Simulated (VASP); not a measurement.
# CsBr (Pm-3m) in VASP: a series of runs

Runs on CsBr. Level: PBE. Tasks: single point.

Everything below comes from runs of VASP 6.6.1. Logs are shortened: lines on timing, memory, paths and dates and some standing lists are left out, and cuts for length are marked.

## Step 1: The cell of the first run

The structure is cubic, space group Pm-3m (No. 221). The conventional cell has a = 4.345 Å, b = 4.345 Å, c = 4.345 Å, α = 90.00°, β = 90.00°, γ = 90.00°. Cs (site symmetry m-3m) has 8 Br at 3.76 Å and 6 Cs at 4.34 Å within 4.9 Å. Br (site symmetry m-3m) has 8 Cs at 3.76 Å and 6 Br at 4.34 Å within 4.9 Å.

## Step 2: Single point, PBE (volume scaled by 0.97)

The input, INCAR:

```
PREC = Accurate ; ENCUT = 500
EDIFF = 1E-6 ; ISMEAR = 0
SIGMA = 0.02 ; LREAL = False
LASPH = True ; NELM = 120
ALGO = Normal ; ISIF = 2
LWAVE = False ; LCHARG = False
GGA = PE ; NBANDS = 15
GGA_COMPAT = False
```

The input, KPOINTS:

```
regular mesh
0
Gamma
  6 6 6
```

The input, POSCAR:

```
CsBr
1.0
    4.3449702762      0.0000000000      0.0000000000
    0.0000000000      4.3449702762      0.0000000000
    0.0000000000      0.0000000000      4.3449702762
Cs Br
1 1
Direct
    0.0000000000      0.0000000000      0.0000000000
    0.5000000000      0.5000000000      0.5000000000
```

Potentials or basis: VASP PAW PBE potentials, release 64 (Cs_sv, Br).

Command:

```sh
$ cat potpaw_PBE.64/Cs_sv/POTCAR potpaw_PBE.64/Br/POTCAR > POTCAR
$ mpirun -np 1 vasp_std > vasp.out
```

OUTCAR:

```text
PREC = Accurate
   ENCUT = 500
   EDIFF = 1E-6
   ISMEAR = 0
   LREAL = False
   LASPH = True
   NELM = 120
   ISIF = 2
   GGA = PE

 ion  position               nearest neighbor table
   1  0.000  0.000  0.000-
   2  0.500  0.500  0.500-

  LATTYP: Found a simple cubic cell.
 ALAT       =     4.3449702762

  Lattice vectors:

 A1 = (   4.3449702762,   0.0000000000,   0.0000000000)
 A2 = (   0.0000000000,   4.3449702762,   0.0000000000)
 A3 = (   0.0000000000,   0.0000000000,   4.3449702762)

Analysis of symmetry for initial positions (statically):
=====================================================================
 Subroutine PRICEL returns:
 Original cell was already a primitive cell.

 Routine SETGRP: Setting up the symmetry group for a
 simple cubic supercell.

 Subroutine GETGRP returns: Found 48 space group operations
 (whereof 48 operations were pure point group operations)
 out of a pool of 48 trial point group operations.

The static configuration has the point symmetry O_h .

Analysis of symmetry for dynamics (positions and initial velocities):
=====================================================================
 Subroutine PRICEL returns:
 Original cell was already a primitive cell.

 Routine SETGRP: Setting up the symmetry group for a
 simple cubic supercell.

 Subroutine GETGRP returns: Found 48 space group operations
 (whereof 48 operations were pure point group operations)
 out of a pool of 48 trial point group operations.

The dynamic configuration has the point symmetry O_h .

 Subroutine INISYM returns: Found 48 space group operations
 (whereof 48 operations are pure point group operations),
 and found     1 'primitive' translations

----------------------------------------------------------------------------------------

                                     Primitive cell

  volume of cell :      82.0277

  direct lattice vectors                    reciprocal lattice vectors
     4.344970276  0.000000000  0.000000000     0.230151172  0.000000000  0.000000000
     0.000000000  4.344970276  0.000000000     0.000000000  0.230151172  0.000000000
     0.000000000  0.000000000  4.344970276     0.000000000  0.000000000  0.230151172

  length of vectors
     4.344970276  4.344970276  4.344970276     0.230151172  0.230151172  0.230151172

  position of ions in fractional coordinates (direct lattice)
     0.000000000  0.000000000  0.000000000
     0.500000000  0.500000000  0.500000000

  ion indices of the primitive-cell ions
   primitive index   ion index
                 1           1
                 2           2

----------------------------------------------------------------------------------------

 KPOINTS: regular mesh

Automatic generation of k-mesh.
 Grid dimensions read from file:
 generate k-points for:    6    6    6

 Generating k-lattice:

  Cartesian coordinates                     Fractional coordinates (reciprocal lattice)
     0.038358529  0.000000000  0.000000000     0.166666667  0.000000000  0.000000000
     0.000000000  0.038358529  0.000000000     0.000000000  0.166666667  0.000000000
     0.000000000  0.000000000  0.038358529     0.000000000  0.000000000  0.166666667

  Length of vectors
     0.038358529  0.038358529  0.038358529

  Shift w.r.t. Gamma in fractional coordinates (k-lattice)
     0.000000000  0.000000000  0.000000000

 Subroutine IBZKPT returns following result:
 ===========================================

 Found     20 irreducible k-points:

 Following reciprocal coordinates:
            Coordinates               Weight
  0.000000  0.000000  0.000000      1.000000
  0.166667  0.000000  0.000000      6.000000
  0.333333  0.000000  0.000000      6.000000
  0.500000  0.000000  0.000000      3.000000
  0.166667  0.166667  0.000000     12.000000
  0.333333  0.166667  0.000000     24.000000
[... 12 lines left out ...]
  0.500000  0.500000  0.333333      6.000000
  0.500000  0.500000  0.500000      1.000000
   k-points           NKPTS =     20   k-points in BZ     NKDIM =     20   number of bands    NBANDS=     15
   number of dos      NEDOS =    301   number of ions     NIONS =      2
   total plane-waves  NPLWV =  32768
   dimension x,y,z NGX =    32 NGY =   32 NGZ =   32
   dimension x,y,z NGXF=    64 NGYF=   64 NGZF=   64
   ions per type =               1   1
   NGX,Y,Z   is equivalent  to a cutoff of  12.24, 12.24, 12.24 a.u.
   NGXF,Y,Z  is equivalent  to a cutoff of  24.49, 24.49, 24.49 a.u.
 SYSTEM =  unknown system
   PREC   = accura    normal or accurate (medium, high low for compatibility)
   ISTART =      0    job   : 0-new  1-cont  2-samecut
   ICHARG =      2    charge: 1-file 2-atom 10-const
   ISPIN  =      1    spin polarized calculation?
   LNONCOLLINEAR =      F non collinear calculations
   LSORBIT =      F    spin-orbit coupling
   LASPH  =      T    aspherical Exc in radial PAW
   ENCUT  =  500.0 eV  36.75 Ry    6.06 a.u.   7.92  7.92  7.92*2*pi/ulx,y,z
[... 29 lines left out ...]
   IVDW    =     0    specifies the selected vdW correction
   LEPSILON=     F    determine dielectric tensor
   LRPA    =     F    only Hartree local field effects (RPA)
 non-spin polarized calculation
 Gauss-broadening in eV      SIGMA  =   0.02
  energy-cutoff  :      500.00
  volume of cell :       82.03
 maximum number of plane-waves:      2176
 NGX is ok and might be reduce to    32
   NGX = 15   NGY = 15   NGZ = 15

 number of electron      16.0000003 magnetization

 Free energy of the ion-electron system (eV)
  ---------------------------------------------------
  ext. energy  EPLUGINS =         0.00000000
  ---------------------------------------------------
  free energy    TOTEN  =        -6.02041056 eV

  energy without entropy =       -6.02041056  energy(sigma->0) =       -6.02041056

 E-fermi :  -0.3885     XC(G=0):  -7.8934

 val. band max:       -0.4911672991   @ k =   0.5000   0.5000   0.0000
 cond. band min:       3.8657731065   @ k =   0.0000   0.0000   0.0000
 fundamental gap:      4.3569404055
 Fermi energy:        -0.3884558216

 k-point     1 :       0.0000    0.0000    0.0000
  band No.  band energies     occupation
      1     -20.3347      2.00000
      2     -12.8149      2.00000
      3      -6.9442      2.00000
      4      -6.9442      2.00000
      5      -6.9442      2.00000
      6      -0.5055      2.00000
      7      -0.5055      2.00000
      8      -0.5055      2.00000
      9       3.8658      0.00000
     10       4.4556      0.00000
     11       4.4556      0.00000
     12       8.4950      0.00000
     13       8.4950      0.00000
     14       8.4950      0.00000
     15      11.4388      0.00000

 k-point     2 :       0.1667    0.0000    0.0000
  band No.  band energies     occupation
      1     -20.3236      2.00000
      2     -12.8164      2.00000
      3      -7.0409      2.00000
      4      -6.9220      2.00000
      5      -6.9220      2.00000
      6      -0.8870      2.00000
      7      -0.5489      2.00000
      8      -0.5489      2.00000
      9       4.4906      0.00000
     10       4.6263      0.00000
     11       5.0261      0.00000
     12       8.3503      0.00000
     13       8.3503      0.00000
     14       8.6286      0.00000
     15      10.1267      0.00000

 k-point     3 :       0.3333    0.0000    0.0000
  band No.  band energies     occupation
      1     -20.3011      2.00000
      2     -12.8209      2.00000
      3      -7.2178      2.00000
      4      -6.8766      2.00000
      5      -6.8766      2.00000
      6      -1.4880      2.00000
      7      -0.6386      2.00000
      8      -0.6386      2.00000
      9       5.0755      0.00000
     10       5.7902      0.00000
     11       6.3091      0.00000
     12       8.2176      0.00000
     13       8.2176      0.00000
     14       8.5619      0.00000
     15       8.9542      0.00000
[... 271 lines left out ...]
 k-point    19 :       0.5000    0.5000    0.3333
  band No.  band energies     occupation
      1     -20.2233      2.00000
      2     -12.6698      2.00000
      3      -7.3503      2.00000
      4      -7.3503      2.00000
      5      -7.1888      2.00000
      6      -1.4553      2.00000
      7      -1.4553      2.00000
      8      -1.3554      2.00000
      9       6.9235      0.00000
     10       7.0362      0.00000
     11       7.2143      0.00000
     12       7.2143      0.00000
     13       9.1083      0.00000
     14       9.1083      0.00000
     15      10.5356      0.00000

 k-point    20 :       0.5000    0.5000    0.5000
  band No.  band energies     occupation
      1     -20.2141      2.00000
      2     -12.6524      2.00000
      3      -7.3094      2.00000
      4      -7.3094      2.00000
      5      -7.3094      2.00000
      6      -1.5838      2.00000
      7      -1.5838      2.00000
      8      -1.5838      2.00000
      9       7.6382      0.00000
     10       7.6382      0.00000
     11       7.6382      0.00000
     12       8.4816      0.00000
     13       8.4816      0.00000
     14       8.4816      0.00000
     15      10.5839      0.00000

------------------------ aborting loop because EDIFF is reached ----------------------------------------

  FORCE on cell =-STRESS in cart. coord.  units (eV):
  Direction    XX          YY          ZZ          XY          YZ          ZX
  --------------------------------------------------------------------------------------
  -------------------------------------------------------------------------------------
  Total        0.2313371      0.2313371      0.2313371     -0.0000000      0.0000000      0.0000000
  in kB        4.5185112      4.5185112      4.5185112     -0.0000000      0.0000000      0.0000000
  external PRESSURE =       4.5185112 kB  Pullay stress =       0.0000000 kB

 VOLUME and BASIS-vectors are now :
 -----------------------------------------------------------------------------
  energy-cutoff  :      500.00
  volume of cell :       82.03
      direct lattice vectors                 reciprocal lattice vectors
     4.344970276  0.000000000  0.000000000     0.230151172  0.000000000  0.000000000
     0.000000000  4.344970276  0.000000000     0.000000000  0.230151172  0.000000000
     0.000000000  0.000000000  4.344970276     0.000000000  0.000000000  0.230151172

 POSITION                                       TOTAL-FORCE (eV/Angst)
 -----------------------------------------------------------------------------------
      0.00000      0.00000      0.00000         0.000000      0.000000      0.000000
      2.17249      2.17249      2.17249         0.000000      0.000000      0.000000
 -----------------------------------------------------------------------------------
    total drift:                                0.000000      0.000000     -0.000000

  FREE ENERGIE OF THE ION-ELECTRON SYSTEM (eV)
  ---------------------------------------------------
  free  energy   TOTEN  =        -6.0204105614 eV

  energy  without entropy=       -6.0204105614  energy(sigma->0) =       -6.02041056
```

Run time: 7.5 s. Hardware: 1 thread of Intel Xeon 6975P-C (Granite Rapids), shared host; peak memory 0.18 GiB.

Results:

* Free energy: -6.0204 eV
* Pressure: 0.5 GPa
* Band gap on the k mesh: 4.36 eV, indirect (least direct gap 4.37 eV)

Levels at points of the mesh, in eV from the valence-band top:
```
           k point  band 5  band 6  band 7  band 8  band 9  band 10  band 11  band 12
(0.00, 0.00, 0.00)   -6.45   -0.01   -0.01   -0.01    4.36     4.95     4.95     8.99
(0.50, 0.00, 0.00)   -6.36   -1.25   -0.19   -0.19    5.91     7.10     7.53     8.32
(0.50, 0.50, 0.00)   -6.30   -0.57   -0.57    0.00    5.23     5.47     7.18     7.18
(0.50, 0.50, 0.50)   -6.82   -1.09   -1.09   -1.09    8.13     8.13     8.13     8.97
```

Caveat: the cell differs from its parent crystal (volume scaled by 0.97); spin-orbit coupling is left out, which moves the levels of the heavy elements.

## Step 3: Single point, PBE

This run uses another cell than the first one, of 42.28 Å³/atom, 1.031 times its volume.

The input, INCAR:

```
  PREC = Accurate
  ENCUT = 500
  EDIFF = 1E-6
  ISMEAR = 0
  SIGMA = 0.02
  LREAL = F
  LASPH = T
  NELM = 120
  ALGO = Normal
  ISIF = 2
  LWAVE = F
  LCHARG = T
  GGA = PE
  LELF = T
  LVHAR = T
  NBANDS = 15
  GGA_COMPAT = F
```

KPOINTS is that of step 2.

The input, POSCAR:

```
CsBr
1.0
    4.3893097700      0.0000000000      0.0000000000
    0.0000000000      4.3893097700      0.0000000000
    0.0000000000      0.0000000000      4.3893097700
Cs Br
1 1
Direct
    0.0000000000      0.0000000000      0.0000000000
    0.5000000000      0.5000000000      0.5000000000
```

Potentials or basis: VASP PAW PBE potentials, release 64 (Cs_sv, Br).

Command:

```sh
$ cat potpaw_PBE.64/Cs_sv/POTCAR potpaw_PBE.64/Br/POTCAR > POTCAR
$ mpirun -np 1 vasp_std > vasp.out
```

Wall time 8.9 s (1 thread of Intel Xeon 6975P-C (Granite Rapids), shared host); peak memory 0.17 GiB.

The run converged. Its results:

| Quantity | Value |
| --- | --- |
| Free energy | -6.0243 eV |
| Pressure | 0.0 GPa |
| Band gap on the k mesh | 4.24 eV, indirect (least direct gap 4.27 eV) |

Levels at points of the mesh, in eV from the valence-band top:
```tsv
k point	band 4	band 5	band 6	band 7	band 8	band 9	band 10	band 11	band 12	band 13
(0.00, 0.00, 0.00)	-6.52	-6.52	-0.02	-0.02	-0.02	4.24	4.97	4.97	8.88	8.88
(0.50, 0.00, 0.00)	-6.44	-6.44	-1.19	-0.18	-0.18	5.89	6.95	7.36	8.31	8.60
(0.50, 0.50, 0.00)	-6.99	-6.39	-0.56	-0.56	0.00	5.20	5.44	7.14	7.14	10.56
(0.50, 0.50, 0.50)	-6.86	-6.86	-1.03	-1.03	-1.03	7.99	7.99	7.99	8.82	8.82
```

Caveat: spin-orbit coupling is left out, which moves the levels of the heavy elements. A hybrid or GW would open this gap; PBE tends to underestimate it.

## Step 4: Single point, PBE (volume scaled by 1.03)

The input, INCAR:

```
ALGO = Normal
EDIFF = 1E-6
ENCUT = 500
GGA = PE
GGA_COMPAT = F
ISIF = 2
ISMEAR = 0
LASPH = T
LCHARG = F
LREAL = F
LWAVE = F
NBANDS = 15
NELM = 120
PREC = Accurate
SIGMA = 0.02
```

The input, KPOINTS:

```
k-points
0
Gamma
  6 6 6
```

The input, POSCAR:

```
CsBr
1.0
    4.4327711091      0.0000000000      0.0000000000
    0.0000000000      4.4327711091      0.0000000000
    0.0000000000      0.0000000000      4.4327711091
Cs Br
1 1
Direct
    0.0000000000      0.0000000000      0.0000000000
    0.5000000000      0.5000000000      0.5000000000
```

Command:

```sh
$ cat potpaw_PBE.64/Cs_sv/POTCAR potpaw_PBE.64/Br/POTCAR > POTCAR
$ mpirun -np 1 vasp_std > vasp.out
```

Wall time 8 s (1 thread of Intel Xeon 6975P-C (Granite Rapids), shared host); peak memory 0.18 GiB.

The run converged. Its results:

- Free energy: -6.0223 eV
- Pressure: -0.3 GPa
- Band gap on the k mesh: 4.14 eV, indirect (least direct gap 4.17 eV)

Levels at points of the mesh, in eV from the valence-band top:
| k point | band 5 | band 6 | band 7 | band 8 | band 9 | band 10 | band 11 | band 12 |
| --- | --- | --- | --- | --- | --- | --- | --- | --- |
| (0.00, 0.00, 0.00) | -6.58 | -0.03 | -0.03 | -0.03 | 4.14 | 4.98 | 4.98 | 8.78 |
| (0.50, 0.00, 0.00) | -6.51 | -1.14 | -0.17 | -0.17 | 5.87 | 6.81 | 7.20 | 8.30 |
| (0.50, 0.50, 0.00) | -6.46 | -0.56 | -0.56 | 0.00 | 5.18 | 5.41 | 7.10 | 7.10 |
| (0.50, 0.50, 0.50) | -6.90 | -0.97 | -0.97 | -0.97 | 7.85 | 7.85 | 7.85 | 8.68 |

Caveat: the cell differs from its parent crystal (volume scaled by 1.03); spin-orbit coupling is left out, which moves the levels of the heavy elements.

## Step 5: Single point, PBE (volume scaled by 1.06)

INCAR is that of step 4.

KPOINTS is that of step 4.

The input, POSCAR:

```
CsBr
1.0
    4.4753965231      0.0000000000      0.0000000000
    0.0000000000      4.4753965231      0.0000000000
    0.0000000000      0.0000000000      4.4753965231
Cs Br
1 1
Direct
    0.0000000000      0.0000000000      0.0000000000
    0.5000000000      0.5000000000      0.5000000000
```

Command:

```sh
$ cat potpaw_PBE.64/Cs_sv/POTCAR potpaw_PBE.64/Br/POTCAR > POTCAR
$ mpirun -np 1 vasp_std > vasp.out
```

It took 15 s on 1 thread of Intel Xeon 6975P-C (Granite Rapids), shared host; peak memory 0.2 GiB.

It converged, with:

```yaml
Free_energy: -6.0153 eV
Pressure: -0.6 GPa
Band_gap_on_the_k_mesh: 4.04 eV, indirect (least direct gap 4.08 eV)
```

Levels at points of the mesh, in eV from the valence-band top:
| k point | band 4 | band 5 | band 6 | band 7 | band 8 | band 9 | band 10 | band 11 | band 12 | band 13 |
| --- | --- | --- | --- | --- | --- | --- | --- | --- | --- | --- |
| (0.00, 0.00, 0.00) | -6.65 | -6.65 | -0.04 | -0.04 | -0.04 | 4.04 | 4.99 | 4.99 | 8.68 | 8.68 |
| (0.50, 0.00, 0.00) | -6.58 | -6.58 | -1.09 | -0.16 | -0.16 | 5.85 | 6.67 | 7.05 | 8.29 | 8.36 |
| (0.50, 0.50, 0.00) | -7.05 | -6.54 | -0.55 | -0.55 | 0.00 | 5.15 | 5.38 | 7.06 | 7.06 | 10.10 |
| (0.50, 0.50, 0.50) | -6.94 | -6.94 | -0.92 | -0.92 | -0.92 | 7.72 | 7.72 | 7.72 | 8.54 | 8.54 |

Caveat: the cell differs from its parent crystal (volume scaled by 1.06); spin-orbit coupling is left out, which moves the levels of the heavy elements.

## Step 6: Single point, PBE (strained)

The input, INCAR:

```
PREC = Accurate ; ENCUT = 500
EDIFF = 1E-6 ; ISMEAR = 0
SIGMA = 0.02 ; LREAL = False
LASPH = True ; NELM = 120
ALGO = Normal ; ISIF = 2
LWAVE = False ; LCHARG = False
GGA = PE ; NBANDS = 15
GGA_COMPAT = False
```

The input, KPOINTS:

```
regular mesh
0
Gamma
  6 6 6
```

The input, POSCAR:

```
CsBr
1.0
    4.4831131400      0.0000000000      0.0000000000
    0.0000000000      4.4831131400      0.0000000000
    0.0000000000      0.0000000000      4.4831131400
Cs Br
1 1
Direct
    0.0000000000      0.0000000000      0.0000000000
    0.5000000000      0.5000000000      0.5000000000
```

Potentials or basis: VASP PAW PBE potentials, release 64 (Cs_sv, Br).

Command:

```sh
$ cat potpaw_PBE.64/Cs_sv/POTCAR potpaw_PBE.64/Br/POTCAR > POTCAR
$ mpirun -np 1 vasp_std > vasp.out
```

It took 41 s on 1 thread of AMD EPYC 7R13, shared host; peak memory 0.18 GiB.

The run converged. Its results:

```
Free energy            : -6.0135 eV
Pressure               : -0.6 GPa
Band gap on the k mesh : 4.03 eV, indirect (least direct gap 4.06 eV)
```

Levels at points of the mesh, in eV from the valence-band top:
```
           k point  band 4  band 5  band 6  band 7  band 8  band 9  band 10  band 11  band 12  band 13
(0.00, 0.00, 0.00)   -6.66   -6.66   -0.04   -0.04   -0.04    4.03     4.99     4.99     8.66     8.66
(0.50, 0.00, 0.00)   -6.60   -6.60   -1.08   -0.16   -0.16    5.84     6.65     7.03     8.29     8.34
(0.50, 0.50, 0.00)   -7.05   -6.56   -0.55   -0.55    0.00    5.14     5.37     7.05     7.05    10.06
(0.50, 0.50, 0.50)   -6.95   -6.95   -0.91   -0.91   -0.91    7.70     7.70     7.70     8.52     8.52
```

Caveat: the cell differs from its parent crystal (strained); spin-orbit coupling is left out, which moves the levels of the heavy elements. A k mesh can miss the band edges.

## Step 7: Summary

```tsv
cell	gap on the mesh (eV)	pressure (GPa)
a = 4.345 Å, 2 atoms	4.36	0.5
a = 4.389 Å, 2 atoms	4.24	0.0
a = 4.433 Å, 2 atoms	4.14	-0.3
a = 4.475 Å, 2 atoms	4.04	-0.6
a = 4.483 Å, 2 atoms	4.03	-0.6
```

Alike in all rows: task single point; level PBE; potentials or basis VASP PAW PBE potentials, release 64 (Cs_sv, Br); no spin polarisation; k mesh 6 × 6 × 6; cutoff (eV) 500; smearing gaussian 0.02 eV.

Caveats: spin-orbit coupling is left out, which moves the levels of the heavy elements.

Total energies depend on the potentials used, so only differences within one code and one set of settings carry meaning.
